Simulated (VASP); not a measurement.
# Zn18H (a cell with a defect) in VASP: single point with PBE

Aim: the single point of Zn18H (a cell with a defect) with PBE.

All numbers are computed with VASP 6.6.1; they aren't measurements. Logs are shortened: lines on timing, memory, paths and dates and some standing lists are left out, and cuts for length are marked.

## 1. The cell of the first run

The cell holds a defect, 19 atoms: a = 6.850 Å, b = 6.850 Å, c = 6.850 Å, α = 70.40°, β = 70.40°, γ = 70.40°.

## 2. Single point, PBE

INCAR reads:

```
SYSTEM = Zn18H
PREC = Accurate
ENCUT = 520
EDIFF = 1E-6
ISMEAR = 0
SIGMA = 0.1
LREAL = Auto
LASPH = .True.
NELM = 60
ALGO = Fast
ISIF = 2
LWAVE = .False.
LCHARG = .False.
GGA = PE
NBANDS = 124
```

KPOINTS reads:

```
Automatic mesh
0
Gamma
  4 4 4
  0.5 0.5 0.5
```

POSCAR reads:

```
Zn18H
1.0
    0.0000000000     -4.5592968417      5.1118930802
    3.9484668883      2.2796484209      5.1118930802
   -3.9484668883      2.2796484209      5.1118930802
Zn H
18 1
Direct
    0.5368497300      0.2049732341      0.5369934934
    0.1899812121      0.1749202205      0.8419684888
    0.5308426626      0.5325032106      0.1993141432
    0.8422233040      0.1752959178      0.1902556481
    0.1991831526      0.5323902807      0.5308539882
    0.5371974954      0.8702226032      0.8722433875
    0.8412723297      0.5228217805      0.8413935288
    0.1994663753      0.8640766876      0.1994835495
    0.8720352063      0.8700826348      0.5371990024
    0.8053519474      0.4716081369      0.4673355925
    0.4673039964      0.4716073976      0.8053713717
    0.8057592056      0.8010632019      0.1388297139
    0.1552517311      0.4885217878      0.1552453448
    0.4884356748      0.8215788663      0.4885035140
    0.8027827268      0.1359168385      0.8028554439
    0.1386409806      0.8008445423      0.8056147482
    0.4678399463      0.1389709867      0.1388210551
    0.1386335401      0.1388066964      0.4676528123
    1.0190982741      0.3529601400      0.0187443450
```

Potentials or basis: VASP PAW PBE potentials, release 64 (Zn, H).

Launch:

```console
$ cat potpaw_PBE.64/Zn/POTCAR potpaw_PBE.64/H/POTCAR > POTCAR
$ mpirun -np 1 vasp_std > vasp.out
```

OUTCAR:

```text
SYSTEM = Zn18H
   PREC = Accurate
   ENCUT = 520
   EDIFF = 1E-6
   ISMEAR = 0
   LREAL = Auto
   LASPH = .True.
   NELM = 60
   ISIF = 2
   GGA = PE

 ion  position               nearest neighbor table
   1  0.537  0.205  0.537-   2 2.60   4 2.60   5 2.63   3 2.63   6 2.65   9 2.65  15 2.82  11 2.83
                            10 2.83  14 2.89
   2  0.190  0.175  0.842-  19 1.85   1 2.60   6 2.60   8 2.66   5 2.66   4 2.75   7 2.75  16 2.80
                            18 2.80  15 2.86
   3  0.531  0.533  0.199-   8 2.62   5 2.62   6 2.63   1 2.63   4 2.66   7 2.66  13 2.81  10 2.89
                            12 2.90  17 3.05
   4  0.842  0.175  0.190-  19 1.85   1 2.60   9 2.60   8 2.66   3 2.66   2 2.75   7 2.75  12 2.80
                            17 2.80  15 2.86
   5  0.199  0.532  0.531-   8 2.62   3 2.62   9 2.63   1 2.63   2 2.66   7 2.66  13 2.81  11 2.89
                            16 2.90  18 3.05
   6  0.537  0.870  0.872-   7 2.60   2 2.60   3 2.63   8 2.63   9 2.65   1 2.65  15 2.81  12 2.83
                            17 2.83  14 2.90
   7  0.841  0.523  0.841-  19 1.85   9 2.60   6 2.60   3 2.66   5 2.66   4 2.75   2 2.75  11 2.80
                            10 2.80  15 2.85
   8  0.199  0.864  0.199-   3 2.62   5 2.62   6 2.63   9 2.63   4 2.66   2 2.66  13 2.81  18 2.89
                            17 2.90  12 3.05
   9  0.872  0.870  0.537-   7 2.60   4 2.60   5 2.63   8 2.63   6 2.65   1 2.65  15 2.81  16 2.83
                            18 2.83  14 2.89
  10  0.805  0.472  0.467-  12 2.60  13 2.63  18 2.63  14 2.65  15 2.65  11 2.67   7 2.80   1 2.83
                             3 2.89
  11  0.467  0.472  0.805-  16 2.60  13 2.63  17 2.63  14 2.65  15 2.65  10 2.67   7 2.80   1 2.83
                             5 2.89
  12  0.806  0.801  0.139-  10 2.60  13 2.63  16 2.63  14 2.65  15 2.65  17 2.67   4 2.80   6 2.83
                             3 2.90   8 3.05
  13  0.155  0.489  0.155-  16 2.63  12 2.63  11 2.63  17 2.63  10 2.63  18 2.63   5 2.81   3 2.81
                             8 2.81
  14  0.488  0.822  0.489-  16 2.65  12 2.65  11 2.65  10 2.65  17 2.65  18 2.65   1 2.89   9 2.89
                             6 2.90
  15  0.803  0.136  0.803-  12 2.65  17 2.65  16 2.65  18 2.65  11 2.65  10 2.65   6 2.81   9 2.81
                             1 2.82   7 2.85   2 2.86   4 2.86
  16  0.139  0.801  0.806-  11 2.60  13 2.63  12 2.63  14 2.65  15 2.65  18 2.67   2 2.80   9 2.83
                             5 2.90
  17  0.468  0.139  0.139-  18 2.60  13 2.63  11 2.63  14 2.65  15 2.65  12 2.67   4 2.80   6 2.83
                             8 2.90   3 3.05
  18  0.139  0.139  0.468-  17 2.60  13 2.63  10 2.63  14 2.65  15 2.65  16 2.67   2 2.80   9 2.83
                             8 2.89   5 3.05
  19  0.019  0.353  0.019-   4 1.85   2 1.85   7 1.85

  LATTYP: Found a trigonal (rhomboedric) cell.
 ALAT       =     6.8497181368
 COS(alpha) =     0.3354286804

  Lattice vectors:

 A1 = (   0.0000000000,  -4.5592968417,   5.1118930802)
 A2 = (   3.9484668883,   2.2796484209,   5.1118930802)
 A3 = (  -3.9484668883,   2.2796484209,   5.1118930802)

Analysis of symmetry for initial positions (statically):
=====================================================================
 Subroutine PRICEL returns:
 Original cell was already a primitive cell.

 Routine SETGRP: Setting up the symmetry group for a
 trigonal (rhombohedral) supercell.

 Subroutine GETGRP returns: Found  1 space group operations
 (whereof  1 operations were pure point group operations)
 out of a pool of 12 trial point group operations.

The static configuration has the point symmetry C_1 .

Analysis of symmetry for dynamics (positions and initial velocities):
=====================================================================
 Subroutine PRICEL returns:
 Original cell was already a primitive cell.

 Routine SETGRP: Setting up the symmetry group for a
 trigonal (rhombohedral) supercell.

 Subroutine GETGRP returns: Found  1 space group operations
 (whereof  1 operations were pure point group operations)
 out of a pool of 12 trial point group operations.

The dynamic configuration has the point symmetry C_1 .

 Subroutine INISYM returns: Found  1 space group operations
 (whereof  1 operations are pure point group operations),
 and found     1 'primitive' translations

----------------------------------------------------------------------------------------

                                     Primitive cell

  volume of cell :     276.0765

  direct lattice vectors                    reciprocal lattice vectors
     0.000000000 -4.559296842  5.111893080     0.000000000 -0.146221378  0.065207415
     3.948466888  2.279648421  5.111893080     0.126631428  0.073110689  0.065207415
    -3.948466888  2.279648421  5.111893080    -0.126631428  0.073110689  0.065207415

  length of vectors
     6.849718137  6.849718137  6.849718137     0.160102150  0.160102150  0.160102150

[... 62 lines left out ...]
     0.500000000  0.500000000  0.500000000

 Subroutine IBZKPT returns following result:
 ===========================================

 Found     32 irreducible k-points:

 Following reciprocal coordinates:
            Coordinates               Weight
  0.125000  0.125000  0.125000      2.000000
  0.375000  0.125000  0.125000      2.000000
  0.125000  0.375000  0.125000      2.000000
  0.125000  0.125000  0.375000      2.000000
 -0.375000  0.125000  0.125000      2.000000
  0.125000 -0.375000  0.125000      2.000000
[... 16 lines left out ...]
 -0.375000  0.125000 -0.125000      2.000000
  0.375000  0.125000 -0.125000      2.000000
 [... further k-points ...]
   k-points           NKPTS =     32   k-points in BZ     NKDIM =     32   number of bands    NBANDS=    124
   number of dos      NEDOS =    301   number of ions     NIONS =     19
   total plane-waves  NPLWV = 157464
   dimension x,y,z NGX =    54 NGY =   54 NGZ =   54
   dimension x,y,z NGXF=   108 NGYF=  108 NGZF=  108
   ions per type =              18   1
   NGX,Y,Z   is equivalent  to a cutoff of  13.11, 13.11, 13.11 a.u.
   NGXF,Y,Z  is equivalent  to a cutoff of  26.21, 26.21, 26.21 a.u.
 SYSTEM =  Zn18H
   PREC   = accura    normal or accurate (medium, high low for compatibility)
   ISTART =      0    job   : 0-new  1-cont  2-samecut
   ICHARG =      2    charge: 1-file 2-atom 10-const
   ISPIN  =      1    spin polarized calculation?
   LNONCOLLINEAR =      F non collinear calculations
   LSORBIT =      F    spin-orbit coupling
   LASPH  =      T    aspherical Exc in radial PAW
   ENCUT  =  520.0 eV  38.22 Ry    6.18 a.u.  12.74 12.74 12.74*2*pi/ulx,y,z
   NELM   =     60;   NELMIN=  2; NELMDL= -5     # of ELM steps
   EDIFF  = 0.1E-05   stopping-criterion for ELM
   LREAL  =      T    real-space projection
   EDIFFG = 0.1E-04   stopping-criterion for IOM
   NSW    =      0    number of steps for IOM
   IBRION =     -1    ionic relax: 0-MD 1-quasi-New 2-CG
   NFREE  =      0    steps in history (QN), initial steepest desc. (CG)
   ISIF   =      2    stress and relaxation
   ISYM   =      2    0-nonsym 1-usesym 2-fastsym
   POTIM  = 0.5000    time-step for ionic-motion
   TEBEG  =    0.0;   TEEND  =   0.0 temperature during run
   PSTRESS=    0.0 pullay stress
   NELECT =     217.0000    total number of electrons
   NUPDOWN=      -1.0000    fix difference up-down
   EMIN   =  10.00;   EMAX   =-10.00  energy-range for DOS
   EFERMI =   0.00;   METHOD = LEGACY
   ISMEAR =     0;   SIGMA  =   0.10  broadening in eV -4-tet -1-fermi 0-gaus
   EFERMI_NEDOS =   21; number of points for ismear=-14 and -15
   IALGO  =     68    algorithm
   IMIX   =      4    mixing-type and parameters
     AMIX     =   0.40;   BMIX     =  1.00
     AMIX_MAG =   1.60;   BMIX_MAG =  1.00
  volume/ion in A,a.u.               =      14.53        98.06
  Fermi-wavevector in a.u.,A,eV,Ry     =   1.510839  2.855072 31.057141  2.282635
  Thomas-Fermi vector in A             =   2.620976
   LORBIT       =      0    0 simple, 1 ext, 2 COOP (PROOUT), +10 PAW based schemes
   GGA     = PE    functional components
   LHFCALC =     F    Hartree Fock is set to
   AEXX    =    0.0000 exact exchange contribution
   IVDW    =     0    specifies the selected vdW correction
   LEPSILON=     F    determine dielectric tensor
   LRPA    =     F    only Hartree local field effects (RPA)
 non-spin polarized calculation
 RMM-DIIS sequential band-by-band and
 Gauss-broadening in eV      SIGMA  =   0.10
  energy-cutoff  :      520.00
  volume of cell :      276.08
 maximum number of plane-waves:      7447
 NGX is ok and might be reduce to    54

 number of electron     217.0000005 magnetization

 Free energy of the ion-electron system (eV)
  ---------------------------------------------------
  ext. energy  EPLUGINS =         0.00000000
  ---------------------------------------------------
  free energy    TOTEN  =       -22.32472526 eV

  energy without entropy =      -22.31213193  energy(sigma->0) =      -22.31842859

 E-fermi :   3.3025     XC(G=0): -11.5378

 val. band max:        3.2224271937   @ k =  -0.3750  -0.1250  -0.3750
 cond. band min:       3.3822988686   @ k =   0.3750  -0.1250   0.3750
 fundamental gap:      0.1598716749
 Fermi energy:         3.3025192691

 k-point     1 :       0.1250    0.1250    0.1250
  band No.  band energies     occupation
      1      -7.4164      2.00000
      2      -5.8629      2.00000
      3      -5.5587      2.00000
      4      -5.3223      2.00000
      5      -5.3218      2.00000
      6      -5.3025      2.00000
[... 2941 lines left out ...]
    119       6.6297      0.00000
    120       6.7435      0.00000

 [... further k-points ...]

 [bands above 120 left out]

------------------------ aborting loop because EDIFF is reached ----------------------------------------

  FORCE on cell =-STRESS in cart. coord.  units (eV):
  Direction    XX          YY          ZZ          XY          YZ          ZX
  --------------------------------------------------------------------------------------
  -------------------------------------------------------------------------------------
  Total        2.3223287      2.3269515      4.2921211     -0.0157305      0.0008540      0.0049351
  in kB       13.4773620     13.5041897     24.9088207     -0.0912903      0.0049564      0.0286401
  external PRESSURE =      17.2967908 kB  Pullay stress =       0.0000000 kB

 VOLUME and BASIS-vectors are now :
 -----------------------------------------------------------------------------
  energy-cutoff  :      520.00
  volume of cell :      276.08
      direct lattice vectors                 reciprocal lattice vectors
     0.000000000 -4.559296842  5.111893080     0.000000000 -0.146221378  0.065207415
     3.948466888  2.279648421  5.111893080     0.126631428  0.073110689  0.065207415
    -3.948466888  2.279648421  5.111893080    -0.126631428  0.073110689  0.065207415

 POSITION                                       TOTAL-FORCE (eV/Angst)
 -----------------------------------------------------------------------------------
     -1.31097     -0.75623      6.53717        -0.004599     -0.003049     -0.002237
     -2.63382      1.45197      6.16939         0.000030     -0.013791     -0.000229
      1.31559     -0.75198      6.45458         0.000102     -0.006978     -0.000730
     -0.05907     -3.00662      6.17402        -0.012192      0.007034     -0.000290
      0.00607      1.51569      6.45339        -0.005458      0.003435     -0.000512
     -0.00798      1.52297     11.65340         0.004910     -0.002214     -0.002702
[... 11 lines left out ...]
     -1.29844      0.75044      3.80884         0.002288      0.000652     -0.001933
      1.31964      0.76028      1.99774        -0.001285     -0.000379      0.011002
 -----------------------------------------------------------------------------------
    total drift:                                0.000588      0.000136     -0.000829

  FREE ENERGIE OF THE ION-ELECTRON SYSTEM (eV)
  ---------------------------------------------------
  free  energy   TOTEN  =       -22.3247252590 eV

  energy  without entropy=      -22.3121319256  energy(sigma->0) =      -22.31842859
```

Run time: 48 min. Hardware: 1 thread of Oxide Virtual Turin-like, shared host; peak memory 0.79 GiB.

Results:

* Free energy: -22.3247 eV
* Pressure: 1.7 GPa
* Largest force: 0.015 eV/Å
* Band gap on the k mesh: zero (an odd number of electrons rules out a gap without spin polarisation)

Forces on the atoms (eV/Å):
```
Zn  -0.005 -0.003 -0.002
Zn   0.000 -0.014  0.000
Zn   0.000 -0.007 -0.001
Zn  -0.012  0.007  0.000
Zn  -0.005  0.003 -0.001
Zn   0.005 -0.002 -0.003
Zn   0.012  0.007  0.000
Zn   0.007  0.004 -0.001
Zn   0.001  0.005 -0.003
Zn   0.001 -0.003 -0.002
Zn  -0.002  0.002 -0.002
Zn   0.000 -0.002 -0.002
Zn  -0.001  0.000  0.015
Zn   0.000  0.000  0.012
Zn   0.000  0.000 -0.015
Zn  -0.003  0.001 -0.002
Zn   0.002  0.001 -0.002
Zn   0.002  0.001 -0.002
H   -0.001  0.000  0.011
```

The gap in the log of VASP goes by the Fermi energy; the results here count the filled bands.